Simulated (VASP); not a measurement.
# GaSb3 (Pm-3m) in VASP: further runs

GaSb3 is run at these levels: PBE; tasks: single point.

All numbers are computed with VASP 6.6.1; they aren't measurements. Logs are shortened: lines on timing, memory, paths and dates and some standing lists are left out, and cuts for length are marked.

### Step 1. The cell of the first run

The structure is cubic, space group Pm-3m (No. 221). The conventional cell has a = 4.723 Å, b = 4.723 Å, c = 4.723 Å, α = 90.00°, β = 90.00°, γ = 90.00°. Ga (site symmetry m-3m) has 12 Sb at 3.34 Å within 4.4 Å. Sb (site symmetry 4/mmm) has 4 Ga at 3.34 Å and 8 Sb at 3.34 Å within 4.4 Å.

The cell was generated, and may not be a known phase.

### Step 2. Single point, PBE

Contents of INCAR:

```
SYSTEM = GaSb3
PREC     = Accurate       ! precision mode
ENCUT    = 500            ! plane-wave cutoff, eV
EDIFF    = 1E-6           ! SCF threshold, eV
ISMEAR   = 0              ! smearing method
SIGMA    = 0.2            ! smearing width, eV
LREAL    = .False.        ! projectors in reciprocal space
LASPH    = .True.         ! aspherical terms in the spheres
NELM     = 120            ! most SCF steps
ALGO     = Normal         ! electronic algorithm
ISIF     = 2              ! what is computed and relaxed
LWAVE    = .False.        ! write WAVECAR
LCHARG   = .False.        ! write CHGCAR
GGA      = PE             ! functional
NBANDS   = 22             ! bands
GGA_COMPAT= .False.
```

Contents of KPOINTS:

```
regular mesh
0
Gamma
  4 4 4
  0 0 0
```

Contents of POSCAR:

```
GaSb3
1.0
    4.7230095800      0.0000000000      0.0000000000
    0.0000000000      4.7230095800      0.0000000000
    0.0000000000      0.0000000000      4.7230095800
Ga Sb
1 3
Direct
    0.5000000000      0.5000000000      0.5000000000
    0.5000000000      0.0000000000      0.0000000000
    0.0000000000      0.5000000000      0.0000000000
    0.0000000000      0.0000000000      0.5000000000
```

Potentials or basis: VASP PAW PBE potentials, release 64 (Ga_d, Sb).

Run with:

```bash
$ cat potpaw_PBE.64/Ga_d/POTCAR potpaw_PBE.64/Sb/POTCAR > POTCAR
$ mpirun -np 1 vasp_std > vasp.out
```

OUTCAR:

```text
SYSTEM = GaSb3
   PREC = Accurate
   ENCUT = 500
   EDIFF = 1E-6
   ISMEAR = 0
   LREAL = .False.
   LASPH = .True.
   NELM = 120
   ISIF = 2
   GGA = PE

 ion  position               nearest neighbor table
   1  0.500  0.500  0.500-   2 3.34   3 3.34   4 3.34   2 3.34   3 3.34   2 3.34   4 3.34   2 3.34
                             3 3.34   4 3.34   3 3.34   4 3.34
   2  0.500  0.000  0.000-   1 3.34   3 3.34   4 3.34   1 3.34   4 3.34   1 3.34   3 3.34   1 3.34
                             3 3.34   4 3.34   4 3.34   3 3.34
   3  0.000  0.500  0.000-   1 3.34   2 3.34   4 3.34   1 3.34   4 3.34   2 3.34   4 3.34   4 3.34
                             1 3.34   2 3.34   1 3.34   2 3.34
   4  0.000  0.000  0.500-   1 3.34   2 3.34   3 3.34   2 3.34   3 3.34   1 3.34   3 3.34   3 3.34
                             1 3.34   2 3.34   2 3.34   1 3.34

  LATTYP: Found a simple cubic cell.
 ALAT       =     4.7230095800

  Lattice vectors:

 A1 = (   4.7230095800,   0.0000000000,   0.0000000000)
 A2 = (   0.0000000000,   4.7230095800,   0.0000000000)
 A3 = (   0.0000000000,   0.0000000000,   4.7230095800)

Analysis of symmetry for initial positions (statically):
=====================================================================
 Subroutine PRICEL returns:
 Original cell was already a primitive cell.

 Routine SETGRP: Setting up the symmetry group for a
 simple cubic supercell.

 Subroutine GETGRP returns: Found 48 space group operations
 (whereof 48 operations were pure point group operations)
 out of a pool of 48 trial point group operations.

The static configuration has the point symmetry O_h .

Analysis of symmetry for dynamics (positions and initial velocities):
=====================================================================
 Subroutine PRICEL returns:
 Original cell was already a primitive cell.

 Routine SETGRP: Setting up the symmetry group for a
 simple cubic supercell.

 Subroutine GETGRP returns: Found 48 space group operations
 (whereof 48 operations were pure point group operations)
 out of a pool of 48 trial point group operations.

The dynamic configuration has the point symmetry O_h .

 Subroutine INISYM returns: Found 48 space group operations
 (whereof 48 operations are pure point group operations),
 and found     1 'primitive' translations

----------------------------------------------------------------------------------------

                                     Primitive cell

  volume of cell :     105.3553

  direct lattice vectors                    reciprocal lattice vectors
     4.723009580  0.000000000  0.000000000     0.211729403  0.000000000  0.000000000
     0.000000000  4.723009580  0.000000000     0.000000000  0.211729403  0.000000000
     0.000000000  0.000000000  4.723009580     0.000000000  0.000000000  0.211729403

  length of vectors
     4.723009580  4.723009580  4.723009580     0.211729403  0.211729403  0.211729403

  position of ions in fractional coordinates (direct lattice)
     0.500000000  0.500000000  0.500000000
     0.500000000  0.000000000  0.000000000
     0.000000000  0.500000000  0.000000000
     0.000000000  0.000000000  0.500000000

  ion indices of the primitive-cell ions
   primitive index   ion index
                 1           1
                 2           2
                 3           3
                 4           4

----------------------------------------------------------------------------------------

 KPOINTS: regular mesh

Automatic generation of k-mesh.
 Grid dimensions read from file:
 generate k-points for:    4    4    4

 Generating k-lattice:

  Cartesian coordinates                     Fractional coordinates (reciprocal lattice)
     0.052932351  0.000000000  0.000000000     0.250000000  0.000000000  0.000000000
     0.000000000  0.052932351  0.000000000     0.000000000  0.250000000  0.000000000
     0.000000000  0.000000000  0.052932351     0.000000000  0.000000000  0.250000000

  Length of vectors
     0.052932351  0.052932351  0.052932351

  Shift w.r.t. Gamma in fractional coordinates (k-lattice)
     0.000000000  0.000000000  0.000000000

 Subroutine IBZKPT returns following result:
 ===========================================

 Found     10 irreducible k-points:

 Following reciprocal coordinates:
            Coordinates               Weight
  0.000000  0.000000  0.000000      1.000000
  0.250000  0.000000  0.000000      6.000000
  0.500000  0.000000  0.000000      3.000000
  0.250000  0.250000  0.000000     12.000000
  0.500000  0.250000  0.000000     12.000000
  0.500000  0.500000  0.000000      3.000000
  0.250000  0.250000  0.250000      8.000000
  0.500000  0.250000  0.250000     12.000000
  0.500000  0.500000  0.250000      6.000000
  0.500000  0.500000  0.500000      1.000000
   k-points           NKPTS =     10   k-points in BZ     NKDIM =     10   number of bands    NBANDS=     22
   number of dos      NEDOS =    301   number of ions     NIONS =      4
   total plane-waves  NPLWV =  46656
   dimension x,y,z NGX =    36 NGY =   36 NGZ =   36
   dimension x,y,z NGXF=    72 NGYF=   72 NGZF=   72
   ions per type =               1   3
   NGX,Y,Z   is equivalent  to a cutoff of  12.67, 12.67, 12.67 a.u.
   NGXF,Y,Z  is equivalent  to a cutoff of  25.34, 25.34, 25.34 a.u.
 SYSTEM =  GaSb3
   PREC   = accura    normal or accurate (medium, high low for compatibility)
   ISTART =      0    job   : 0-new  1-cont  2-samecut
   ICHARG =      2    charge: 1-file 2-atom 10-const
   ISPIN  =      1    spin polarized calculation?
   LNONCOLLINEAR =      F non collinear calculations
   LSORBIT =      F    spin-orbit coupling
   LASPH  =      T    aspherical Exc in radial PAW
   ENCUT  =  500.0 eV  36.75 Ry    6.06 a.u.   8.61  8.61  8.61*2*pi/ulx,y,z
   NELM   =    120;   NELMIN=  2; NELMDL= -5     # of ELM steps
   EDIFF  = 0.1E-05   stopping-criterion for ELM
   LREAL  =      F    real-space projection
   EDIFFG = 0.1E-04   stopping-criterion for IOM
   NSW    =      0    number of steps for IOM
   IBRION =     -1    ionic relax: 0-MD 1-quasi-New 2-CG
   NFREE  =      0    steps in history (QN), initial steepest desc. (CG)
   ISIF   =      2    stress and relaxation
   ISYM   =      2    0-nonsym 1-usesym 2-fastsym
   POTIM  = 0.5000    time-step for ionic-motion
   TEBEG  =    0.0;   TEEND  =   0.0 temperature during run
   PSTRESS=    0.0 pullay stress
   NELECT =      28.0000    total number of electrons
   NUPDOWN=      -1.0000    fix difference up-down
   EMIN   =  10.00;   EMAX   =-10.00  energy-range for DOS
   EFERMI =   0.00;   METHOD = LEGACY
   ISMEAR =     0;   SIGMA  =   0.20  broadening in eV -4-tet -1-fermi 0-gaus
   EFERMI_NEDOS =   21; number of points for ismear=-14 and -15
   IALGO  =     38    algorithm
   IMIX   =      4    mixing-type and parameters
     AMIX     =   0.40;   BMIX     =  1.00
     AMIX_MAG =   1.60;   BMIX_MAG =  1.00
  volume/ion in A,a.u.               =      26.34       177.74
  Fermi-wavevector in a.u.,A,eV,Ry     =   1.052548  1.989028 15.073321  1.107858
  Thomas-Fermi vector in A             =   2.187635
   LORBIT       =      0    0 simple, 1 ext, 2 COOP (PROOUT), +10 PAW based schemes
   GGA     = PE    functional components
   LHFCALC =     F    Hartree Fock is set to
   AEXX    =    0.0000 exact exchange contribution
   IVDW    =     0    specifies the selected vdW correction
   LEPSILON=     F    determine dielectric tensor
   LRPA    =     F    only Hartree local field effects (RPA)
 non-spin polarized calculation
 Gauss-broadening in eV      SIGMA  =   0.20
  energy-cutoff  :      500.00
  volume of cell :      105.36
 maximum number of plane-waves:      2721
 NGX is ok and might be reduce to    36

 number of electron      27.9999992 magnetization

 Free energy of the ion-electron system (eV)
  ---------------------------------------------------
  ext. energy  EPLUGINS =         0.00000000
  ---------------------------------------------------
  free energy    TOTEN  =       -14.47195484 eV

  energy without entropy =      -14.41121923  energy(sigma->0) =      -14.44158703

 E-fermi :   7.2751     XC(G=0): -10.1181

 val. band max:        7.2297268833   @ k =   0.2500   0.2500   0.2500
 cond. band min:       7.2871414894   @ k =   0.5000   0.2500   0.2500
 fundamental gap:      0.0574146060
 Fermi energy:         7.2751381786

 k-point     1 :       0.0000    0.0000    0.0000
  band No.  band energies     occupation
      1      -7.6525      2.00000
      2      -7.6525      2.00000
      3      -7.6479      2.00000
      4      -7.6479      2.00000
      5      -7.6479      2.00000
      6      -5.0175      2.00000
[... 14 lines left out ...]
     21      12.2546      0.00000
     22      12.5628      0.00000

 k-point     2 :       0.2500    0.0000    0.0000
  band No.  band energies     occupation
      1      -7.6516      2.00000
      2      -7.6499      2.00000
      3      -7.6499      2.00000
      4      -7.6498      2.00000
      5      -7.6479      2.00000
      6      -4.6259      2.00000
[... 14 lines left out ...]
     21      12.5296      0.00000
     22      12.7229      0.00000

 k-point     3 :       0.5000    0.0000    0.0000
  band No.  band energies     occupation
      1      -7.6518      2.00000
      2      -7.6518      2.00000
      3      -7.6507      2.00000
      4      -7.6478      2.00000
      5      -7.6471      2.00000
      6      -3.7871      2.00000
[... 14 lines left out ...]
     21      11.1519      0.00000
     22      13.6700      0.00000

 k-point     4 :       0.2500    0.2500    0.0000
  band No.  band energies     occupation
      1      -7.6531      2.00000
      2      -7.6500      2.00000
      3      -7.6498      2.00000
      4      -7.6497      2.00000
      5      -7.6477      2.00000
      6      -4.2363      2.00000
[... 14 lines left out ...]
     21      13.0578      0.00000
     22      13.7392      0.00000

 k-point     5 :       0.5000    0.2500    0.0000
  band No.  band energies     occupation
      1      -7.6561      2.00000
      2      -7.6516      2.00000
      3      -7.6496      2.00000
      4      -7.6491      2.00000
      5      -7.6450      2.00000
      6      -3.3924      2.00000
[... 14 lines left out ...]
     21      11.7222      0.00000
     22      15.8025      0.00000

 k-point     6 :       0.5000    0.5000    0.0000
  band No.  band energies     occupation
      1      -7.6602      2.00000
      2      -7.6514      2.00000
      3      -7.6514      2.00000
      4      -7.6479      2.00000
      5      -7.6422      2.00000
      6      -2.3317      2.00000
[... 14 lines left out ...]
     21      12.3779      0.00000
     22      15.1119      0.00000

 k-point     7 :       0.2500    0.2500    0.2500
  band No.  band energies     occupation
      1      -7.6532      2.00000
      2      -7.6525      2.00000
      3      -7.6525      2.00000
      4      -7.6469      2.00000
      5      -7.6469      2.00000
      6      -3.8524      2.00000
[... 14 lines left out ...]
     21      12.8972      0.00000
     22      13.3684      0.00000

 k-point     8 :       0.5000    0.2500    0.2500
  band No.  band energies     occupation
      1      -7.6560      2.00000
      2      -7.6551      2.00000
      3      -7.6524      2.00000
      4      -7.6463      2.00000
      5      -7.6440      2.00000
      6      -3.0175      2.00000
[... 14 lines left out ...]
     21      11.9290      0.00000
     22      14.8632      0.00000

 k-point     9 :       0.5000    0.5000    0.2500
  band No.  band energies     occupation
      1      -7.6594      2.00000
      2      -7.6551      2.00000
      3      -7.6551      2.00000
      4      -7.6448      2.00000
      5      -7.6419      2.00000
      6      -2.0472      2.00000
[... 14 lines left out ...]
     21      12.6112      0.00000
     22      15.5421      0.00000

 k-point    10 :       0.5000    0.5000    0.5000
  band No.  band energies     occupation
      1      -7.6587      2.00000
      2      -7.6587      2.00000
      3      -7.6587      2.00000
      4      -7.6416      2.00000
      5      -7.6416      2.00000
      6      -1.6526      2.00000
[... 14 lines left out ...]
     21      13.1132      0.00000
     22      16.0825      0.00000

------------------------ aborting loop because EDIFF is reached ----------------------------------------

  FORCE on cell =-STRESS in cart. coord.  units (eV):
  Direction    XX          YY          ZZ          XY          YZ          ZX
  --------------------------------------------------------------------------------------
  -------------------------------------------------------------------------------------
  Total       -0.0482782     -0.0482782     -0.0482782      0.0000000     -0.0000000      0.0000000
  in kB       -0.7341845     -0.7341845     -0.7341845      0.0000000     -0.0000000      0.0000000
  external PRESSURE =      -0.7341845 kB  Pullay stress =       0.0000000 kB

 VOLUME and BASIS-vectors are now :
 -----------------------------------------------------------------------------
  energy-cutoff  :      500.00
  volume of cell :      105.36
      direct lattice vectors                 reciprocal lattice vectors
     4.723009580  0.000000000  0.000000000     0.211729403  0.000000000  0.000000000
     0.000000000  4.723009580  0.000000000     0.000000000  0.211729403  0.000000000
     0.000000000  0.000000000  4.723009580     0.000000000  0.000000000  0.211729403

 POSITION                                       TOTAL-FORCE (eV/Angst)
 -----------------------------------------------------------------------------------
      2.36150      2.36150      2.36150         0.000000      0.000000      0.000000
      2.36150      0.00000      0.00000         0.000000      0.000000      0.000000
      0.00000      2.36150      0.00000         0.000000      0.000000      0.000000
      0.00000      0.00000      2.36150         0.000000      0.000000      0.000000
 -----------------------------------------------------------------------------------
    total drift:                                0.000000      0.000000      0.000000

  FREE ENERGIE OF THE ION-ELECTRON SYSTEM (eV)
  ---------------------------------------------------
  free  energy   TOTEN  =       -14.4719548385 eV

  energy  without entropy=      -14.4112192315  energy(sigma->0) =      -14.44158703
```

It used 20 s of CPU time on 1 thread of Intel Xeon 8481C, with other jobs on the host.

What came out:

| Quantity | Value |
| --- | --- |
| Free energy | -14.4720 eV |
| Pressure | -0.1 GPa |
| Band gap on the k mesh | zero (bands 14 and 15 overlap by 4.90 eV) |

Caveat: spin-orbit coupling is left out, which moves the levels of the heavy elements.

(Continued in part 2 of 2.)

The gap in the log of VASP goes by the Fermi energy; the results here count the filled bands.